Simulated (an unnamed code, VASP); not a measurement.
**HfC in VASP and in the unnamed code**

```
CELL_PARAMETERS angstrom
3.25823 0.00000 0.00000
-1.62911 2.82171 0.00000
0.00000 0.00000 7.97884
ATOMIC_POSITIONS crystal
Hf 0.00000 0.00000 0.00000
Hf 0.33333 0.66667 0.33333
Hf 0.66667 0.33333 0.66667
C 0.66667 0.33333 0.16667
C 0.00000 0.00000 0.50000
C 0.33333 0.66667 0.83333
```

Alike in both runs: functional PBEsol; k mesh 12 × 12 × 6; occupations gaussian, width 0.1 eV; no spin polarisation.

The unnamed code relaxed the structure, and its values are those at the end. VASP's run is a single point on that final structure, the one shown.

|  | VASP | unnamed code |
| --- | --- | --- |
| version | VASP 6.6.1 | unnamed code |
| potentials or method | VASP PAW PBE potentials, release 64 (Hf_pv, C) | scalar-relativistic, plane waves, PAW |
| plane-wave cutoff (eV) | 520 | 420 |
| valence electrons in the cell | 42 | 90 |

```csv
,VASP,unnamed code,unnamed code less VASP
gap on the k mesh at the Fermi level (eV),none,none,-
pressure (GPa),-0.4,0.0,+0.32
```

VASP's potentials were made for PBE, not for PBEsol. A gap of «none» marks a metal or a gap that the smearing closes. With one functional, cell and mesh, what is left measures potentials, basis and numerics. VASP's potentials hold 42 valence electrons a cell and the unnamed code's 90, so a difference there can come from the potentials and not from the codes. The unnamed code's warnings: eigensolver not converged.

Spin-orbit coupling is off throughout.

How long it took:

|  | VASP | unnamed code |
| --- | --- | --- |
| wall time | not given | 216 s |
| run on | 1 core | 1 thread |
| processor | AMD EPYC 7R43 (Zen 3) | Arm Neoverse V1 |
| launch command | `mpirun -np 1 vasp_std > vasp.out` | `dft run input.yaml --threads 1 --pin off --max-ram 2560MiB --backend cpu --events-out ev --progress --plain --runs-dir out` |

Each time is that of a single run on a shared host, so it is rough. The unnamed code's time covers its whole relaxation, of 7 steps. The unnamed code was a development build.
